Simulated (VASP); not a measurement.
# AlCr5N6 (P-3m1) in VASP: a series of runs

The runs below take AlCr5N6 through single point, with PBE.

Everything below comes from runs of VASP 6.6.1. Logs are shortened: lines on timing, memory, paths and dates and some standing lists are left out, and cuts for length are marked.

## (1) The cell of the first run

The structure is trigonal, space group P-3m1 (No. 164). Conventional cell: a = 2.926 Å, b = 2.926 Å, c = 14.273 Å, α = 90.00°, β = 90.00°, γ = 120.00°. Al (site symmetry -3m) has 6 N at 2.04 Å within 2.7 Å. Cr (site symmetry 3m) has 6 N at 2.04 to 2.10 Å within 2.7 Å. Within 2.7 Å of Cr (site symmetry 3m) lie 6 N at 2.05 to 2.11 Å. Cr (site symmetry -3m) has 6 N at 2.07 Å within 2.7 Å. N (site symmetry 3m) has 6 Cr at 2.05 to 2.10 Å within 2.7 Å. Within 2.7 Å of N (site symmetry 3m) lie 3 Al at 2.04 Å and 3 Cr at 2.11 Å. N (site symmetry 3m) has 6 Cr at 2.04 to 2.07 Å within 2.7 Å.

## (2) Single point, PBE, collinear spin, ferromagnetic start

INCAR

```
PREC = Accurate ; ENCUT = 600
EDIFF = 1E-6 ; ISMEAR = 0
SIGMA = 0.1 ; LREAL = False
LASPH = True ; NELM = 200
ALGO = Normal ; ISIF = 2
LWAVE = False ; LCHARG = False
ISPIN = 2 ; MAGMOM = 0 3 3 3 3 3 0 0 0 0 0 0
LORBIT = 11 ; LMAXMIX = 4
GGA = PE ; NBANDS = 62
GGA_COMPAT = False
```

KPOINTS

```
Automatic mesh
0
Gamma
  6 6 1
```

POSCAR

```
AlCr5N6
1.0
    2.9261968269     -0.0000000027      0.0000000000
   -1.4630984111      2.5341607899      0.0000000000
    0.0000000000      0.0000000000     14.2728782125
Al Cr N
1 5 6
Direct
    0.0000000000      0.0000000000      0.5000000000
    0.3333333333      0.6666666667      0.8367549076
    0.6666666667      0.3333333333      0.6681720506
    0.3333333333      0.6666666667      0.3318279494
    0.6666666667      0.3333333333      0.1632450924
    0.0000000000      0.0000000000      0.0000000000
    0.0000000000      0.0000000000      0.7493242347
    0.3333333333      0.6666666667      0.5800331188
    0.6666666667      0.3333333333      0.4199668812
    0.0000000000      0.0000000000      0.2506757653
    0.3333333333      0.6666666667      0.0835012211
    0.6666666667      0.3333333333      0.9164987789
```

Potentials or basis: VASP PAW PBE potentials, release 64 (Al, Cr_pv, N).

On the command line:

```sh
$ cat potpaw_PBE.64/Al/POTCAR potpaw_PBE.64/Cr_pv/POTCAR potpaw_PBE.64/N/POTCAR > POTCAR
$ mpirun -np 1 vasp_std > vasp.out
```

OUTCAR:

```text
PREC = Accurate
   ENCUT = 600
   EDIFF = 1E-6
   ISMEAR = 0
   LREAL = False
   LASPH = True
   NELM = 200
   ISIF = 2
   ISPIN = 2
   LORBIT = 11
   GGA = PE

 ion  position               nearest neighbor table
   1  0.000  0.000  0.500-   8 2.04   9 2.04   8 2.04   9 2.04   9 2.04   8 2.04   3 2.94   4 2.94
                             4 2.94   3 2.94   4 2.94   3 2.94
   2  0.333  0.667  0.837-  12 2.04  12 2.04  12 2.04   7 2.10   7 2.10   7 2.10   6 2.88   6 2.88
                             6 2.88   3 2.94   3 2.94   3 2.94
   3  0.667  0.333  0.668-   7 2.05   7 2.05   7 2.05   8 2.11   8 2.11   8 2.11   1 2.94   1 2.94
                             1 2.94   2 2.94   2 2.94   2 2.94
   4  0.333  0.667  0.332-  10 2.05  10 2.05  10 2.05   9 2.11   9 2.11   9 2.11   1 2.94   1 2.94
                             1 2.94   5 2.94   5 2.94   5 2.94
   5  0.667  0.333  0.163-  11 2.04  11 2.04  11 2.04  10 2.10  10 2.10  10 2.10   6 2.88   6 2.88
                             6 2.88   4 2.94   4 2.94   4 2.94
   6  0.000  0.000  0.000-  11 2.07  12 2.07  11 2.07  12 2.07  12 2.07  11 2.07   2 2.88   5 2.88
                             2 2.88   5 2.88   2 2.88   5 2.88
   7  0.000  0.000  0.749-   3 2.05   3 2.05   3 2.05   2 2.10   2 2.10   2 2.10
   8  0.333  0.667  0.580-   1 2.04   1 2.04   1 2.04   3 2.11   3 2.11   3 2.11
   9  0.667  0.333  0.420-   1 2.04   1 2.04   1 2.04   4 2.11   4 2.11   4 2.11
  10  0.000  0.000  0.251-   4 2.05   4 2.05   4 2.05   5 2.10   5 2.10   5 2.10
  11  0.333  0.667  0.084-   5 2.04   5 2.04   5 2.04   6 2.07   6 2.07   6 2.07
  12  0.667  0.333  0.916-   2 2.04   2 2.04   2 2.04   6 2.07   6 2.07   6 2.07

  LATTYP: Found a hexagonal cell.
 ALAT       =     2.9261968269
 C/A-ratio  =     4.8776206991

  Lattice vectors:

 A1 = (   2.9261968269,  -0.0000000027,   0.0000000000)
 A2 = (  -1.4630984111,   2.5341607899,   0.0000000000)
 A3 = (   0.0000000000,   0.0000000000,  14.2728782125)

Analysis of symmetry for initial positions (statically):
=====================================================================
 Subroutine PRICEL returns:
 Original cell was already a primitive cell.

 Routine SETGRP: Setting up the symmetry group for a
 hexagonal supercell.

 Subroutine GETGRP returns: Found 12 space group operations
 (whereof 12 operations were pure point group operations)
 out of a pool of 24 trial point group operations.

The static configuration has the point symmetry D_3d.

Analysis of symmetry for dynamics (positions and initial velocities):
=====================================================================
 Subroutine PRICEL returns:
 Original cell was already a primitive cell.

 Routine SETGRP: Setting up the symmetry group for a
 hexagonal supercell.

 Subroutine GETGRP returns: Found 12 space group operations
 (whereof 12 operations were pure point group operations)
 out of a pool of 24 trial point group operations.

The dynamic configuration has the point symmetry D_3d.

Analysis of structural, dynamic, and magnetic symmetry:
=====================================================================
 Subroutine PRICEL returns:
 Original cell was already a primitive cell.

 Routine SETGRP: Setting up the symmetry group for a
 hexagonal supercell.

 Subroutine GETGRP returns: Found 12 space group operations
 (whereof 12 operations were pure point group operations)
 out of a pool of 24 trial point group operations.

The overall configuration has the point symmetry D_3d.

 Subroutine INISYM returns: Found 12 space group operations
 (whereof 12 operations are pure point group operations),
 and found     1 'primitive' translations

----------------------------------------------------------------------------------------

                                     Primitive cell

  volume of cell :     105.8399

  direct lattice vectors                    reciprocal lattice vectors
     2.926196827 -0.000000003  0.000000000     0.341740512  0.197303976  0.000000000
    -1.463098411  2.534160790  0.000000000     0.000000000  0.394607952  0.000000000
     0.000000000  0.000000000 14.272878213     0.000000000  0.000000000  0.070062953

  length of vectors
     2.926196827  2.926196827 14.272878213     0.394607952  0.394607952  0.070062953

  position of ions in fractional coordinates (direct lattice)
     0.000000000  0.000000000  0.500000000
     0.333333333  0.666666667  0.836754908
     0.666666667  0.333333333  0.668172051
     0.333333333  0.666666667  0.331827949
     0.666666667  0.333333333  0.163245092
     0.000000000  0.000000000  0.000000000
     0.000000000  0.000000000  0.749324235
     0.333333333  0.666666667  0.580033119
     0.666666667  0.333333333  0.419966881
     0.000000000  0.000000000  0.250675765
     0.333333333  0.666666667  0.083501221
     0.666666667  0.333333333  0.916498779

  ion indices of the primitive-cell ions
   primitive index   ion index
                 1           1
                 2           2
                 3           3
                 4           4
[... 30 lines left out ...]
 Subroutine IBZKPT returns following result:
 ===========================================

 Found      7 irreducible k-points:

 Following reciprocal coordinates:
            Coordinates               Weight
  0.000000  0.000000  0.000000      1.000000
  0.166667  0.000000  0.000000      6.000000
  0.333333  0.000000  0.000000      6.000000
  0.500000  0.000000  0.000000      3.000000
  0.166667  0.166667  0.000000      6.000000
  0.333333  0.166667  0.000000     12.000000
  0.333333  0.333333  0.000000      2.000000
   k-points           NKPTS =      7   k-points in BZ     NKDIM =      7   number of bands    NBANDS=     62
   number of dos      NEDOS =    301   number of ions     NIONS =     12
   total plane-waves  NPLWV =  69120
   dimension x,y,z NGX =    24 NGY =   24 NGZ =  120
   dimension x,y,z NGXF=    48 NGYF=   48 NGZF=  240
   ions per type =               1   5   6
   NGX,Y,Z   is equivalent  to a cutoff of  13.64, 13.64, 13.98 a.u.
   NGXF,Y,Z  is equivalent  to a cutoff of  27.27, 27.27, 27.95 a.u.
 SYSTEM =  unknown system
   PREC   = accura    normal or accurate (medium, high low for compatibility)
   ISTART =      0    job   : 0-new  1-cont  2-samecut
   ICHARG =      2    charge: 1-file 2-atom 10-const
   ISPIN  =      2    spin polarized calculation?
   LNONCOLLINEAR =      F non collinear calculations
   LSORBIT =      F    spin-orbit coupling
   LASPH  =      T    aspherical Exc in radial PAW
   ENCUT  =  600.0 eV  44.10 Ry    6.64 a.u.   5.84  5.84 28.51*2*pi/ulx,y,z
   NELM   =    200;   NELMIN=  2; NELMDL= -5     # of ELM steps
   EDIFF  = 0.1E-05   stopping-criterion for ELM
   LREAL  =      F    real-space projection
[... 7 lines left out ...]
   TEBEG  =    0.0;   TEEND  =   0.0 temperature during run
   PSTRESS=    0.0 pullay stress
   NELECT =      93.0000    total number of electrons
   NUPDOWN=      -1.0000    fix difference up-down
   EMIN   =  10.00;   EMAX   =-10.00  energy-range for DOS
   EFERMI =   0.00;   METHOD = LEGACY
   ISMEAR =     0;   SIGMA  =   0.10  broadening in eV -4-tet -1-fermi 0-gaus
   EFERMI_NEDOS =   21; number of points for ismear=-14 and -15
   IALGO  =     38    algorithm
   IMIX   =      4    mixing-type and parameters
     AMIX     =   0.40;   BMIX     =  1.00
     AMIX_MAG =   1.60;   BMIX_MAG =  1.00
  volume/ion in A,a.u.               =       8.82        59.52
  Fermi-wavevector in a.u.,A,eV,Ry     =   1.568024  2.963136 33.452638  2.458700
  Thomas-Fermi vector in A             =   2.670117
   LORBIT       =     11    0 simple, 1 ext, 2 COOP (PROOUT), +10 PAW based schemes
   GGA     = PE    functional components
   LHFCALC =     F    Hartree Fock is set to
   AEXX    =    0.0000 exact exchange contribution
   IVDW    =     0    specifies the selected vdW correction
   LEPSILON=     F    determine dielectric tensor
   LRPA    =     F    only Hartree local field effects (RPA)
 spin polarized calculation
 Gauss-broadening in eV      SIGMA  =   0.10
  energy-cutoff  :      600.00
  volume of cell :      105.84
 maximum number of plane-waves:      3556
 NGX is ok and might be reduce to    24
   NGX = 11   NGY = 11   NGZ = 57

 number of electron      93.0000000 magnetization      12.1907054

 Free energy of the ion-electron system (eV)
  ---------------------------------------------------
  ext. energy  EPLUGINS =         0.00000000
  ---------------------------------------------------
  free energy    TOTEN  =      -107.34687444 eV

  energy without entropy =     -107.27989876  energy(sigma->0) =     -107.31338660

 E-fermi :  10.5382     XC(G=0): -13.1626

 val. band max:       10.5309655042   @ k =   0.3333   0.0000   0.0000
 cond. band min:      10.5507952911   @ k =   0.1667   0.1667   0.0000
 fundamental gap:      0.0198297869
 Fermi energy:        10.5382311001

 spin component 1

 k-point     1 :       0.0000    0.0000    0.0000
  band No.  band energies     occupation
      1     -34.1828      1.00000
      2     -34.1211      1.00000
      3     -34.0501      1.00000
      4     -33.9943      1.00000
      5     -33.9373      1.00000
      6     -33.9373      1.00000
[... 416 lines left out ...]
     57      12.1202      0.00000
     58      12.2277      0.00000
 Fermi energy:        10.5382311001

 spin component 2

 k-point     1 :       0.0000    0.0000    0.0000
  band No.  band energies     occupation
      1     -31.9025      1.00000
      2     -31.7093      1.00000
      3     -31.6829      1.00000
      4     -31.6829      1.00000
      5     -31.6380      1.00000
      6     -31.5260      1.00000
[... 416 lines left out ...]
     57      13.5501      0.00000
     58      13.7218      0.00000
 [bands above 58 left out]

------------------------ aborting loop because EDIFF is reached ----------------------------------------

  FORCE on cell =-STRESS in cart. coord.  units (eV):
  Direction    XX          YY          ZZ          XY          YZ          ZX
  --------------------------------------------------------------------------------------
  -------------------------------------------------------------------------------------
  Total        0.1974909      0.1974909      0.1416204      0.0000000      0.0000000     -0.0000000
  in kB        2.9895677      2.9895677      2.1438142      0.0000000      0.0000000     -0.0000000
  external PRESSURE =       2.7076499 kB  Pullay stress =       0.0000000 kB

 VOLUME and BASIS-vectors are now :
 -----------------------------------------------------------------------------
  energy-cutoff  :      600.00
  volume of cell :      105.84
      direct lattice vectors                 reciprocal lattice vectors
     2.926196827 -0.000000003  0.000000000     0.341740512  0.197303976  0.000000000
    -1.463098411  2.534160790  0.000000000     0.000000000  0.394607952  0.000000000
     0.000000000  0.000000000 14.272878213     0.000000000  0.000000000  0.070062953

 POSITION                                       TOTAL-FORCE (eV/Angst)
 -----------------------------------------------------------------------------------
      0.00000      0.00000      7.13644        -0.000000     -0.000000      0.000000
      0.00000      1.68944     11.94290         0.000000      0.000000     -0.008144
      1.46310      0.84472      9.53674        -0.000000      0.000000     -0.000553
      0.00000      1.68944      4.73614         0.000000     -0.000000      0.000553
      1.46310      0.84472      2.32998        -0.000000     -0.000000      0.008144
      0.00000      0.00000      0.00000        -0.000000     -0.000000      0.000000
      0.00000      0.00000     10.69501        -0.000000     -0.000000      0.009227
      0.00000      1.68944      8.27874         0.000000      0.000000     -0.040082
      1.46310      0.84472      5.99414        -0.000000     -0.000000      0.040082
      0.00000      0.00000      3.57786         0.000000      0.000000     -0.009227
      0.00000      1.68944      1.19180        -0.000000      0.000000     -0.004977
      1.46310      0.84472     13.08108         0.000000     -0.000000      0.004977
 -----------------------------------------------------------------------------------
    total drift:                               -0.000000     -0.000000      0.000000

  FREE ENERGIE OF THE ION-ELECTRON SYSTEM (eV)
  ---------------------------------------------------
  free  energy   TOTEN  =      -107.3468744391 eV

  energy  without entropy=     -107.2798987573  energy(sigma->0) =     -107.31338660

 total charge

# of ion       s       p       d       tot
------------------------------------------
    1        0.320   0.377   0.000   0.697
    2        0.287   6.351   4.230  10.868
    3        0.293   6.353   4.178  10.824
    4        0.293   6.353   4.178  10.824
    5        0.287   6.351   4.230  10.868
    6        0.281   6.349   4.251  10.882
    7        1.235   2.483   0.000   3.719
    8        1.228   2.539   0.000   3.766
    9        1.228   2.539   0.000   3.766
   10        1.235   2.483   0.000   3.719
   11        1.238   2.486   0.000   3.724
   12        1.238   2.486   0.000   3.724
--------------------------------------------------
tot          9.163  47.150  21.066  77.380

 magnetization (x)

# of ion       s       p       d       tot
------------------------------------------
    1        0.014  -0.002   0.000   0.013
    2        0.015   0.012   2.273   2.301
    3        0.021   0.021   2.517   2.559
    4        0.021   0.021   2.517   2.559
    5        0.015   0.012   2.273   2.301
    6        0.011   0.010   2.108   2.129
    7       -0.006  -0.010   0.000  -0.015
    8        0.002   0.013   0.000   0.015
    9        0.002   0.013   0.000   0.015
   10       -0.006  -0.010   0.000  -0.015
   11       -0.006  -0.045   0.000  -0.051
   12       -0.006  -0.045   0.000  -0.051
--------------------------------------------------
tot          0.079  -0.008  11.689  11.760
```

Run time: 5 min. Hardware: 1 thread of Oxide Virtual Turin-like, shared host; peak memory 0.31 GiB.

Results:

| Quantity | Value |
| --- | --- |
| Free energy | -107.3469 eV |
| Pressure | 0.3 GPa |
| Largest force | 0.040 eV/Å |
| Net moment | 12.19 μB per cell |
| Site moments | Al +0.01; Cr +2.30, +2.56, +2.13 (each value once); N -0.01, +0.01, -0.05 (each value once) μB |
| Valence electrons inside the program's atomic spheres | Al 0.70; Cr 10.87, 10.82, 10.88 (each value once); N 3.72, 3.77 (each value once) |

Forces on the atoms (eV/Å):
```
Al   0.000  0.000  0.000
Cr   0.000  0.000 -0.008
Cr   0.000  0.000 -0.001
Cr   0.000  0.000  0.001
Cr   0.000  0.000  0.008
Cr   0.000  0.000  0.000
N    0.000  0.000  0.009
N    0.000  0.000 -0.040
N    0.000  0.000  0.040
N    0.000  0.000 -0.009
N    0.000  0.000 -0.005
N    0.000  0.000  0.005
```

Stress tensor (GPa, compression positive):
```
0.30 0.00 0.00
0.00 0.30 0.00
0.00 0.00 0.21
```

Caveat: the k points lie up to 0.44 Å⁻¹ apart; the run started ferromagnetic, and an antiferromagnetic order may lie lower in energy. With open d or f shells a metallic result of PBE can be an artefact of self-interaction; +U or a hybrid may open a gap.

(Part 1 of 2 ends here.)
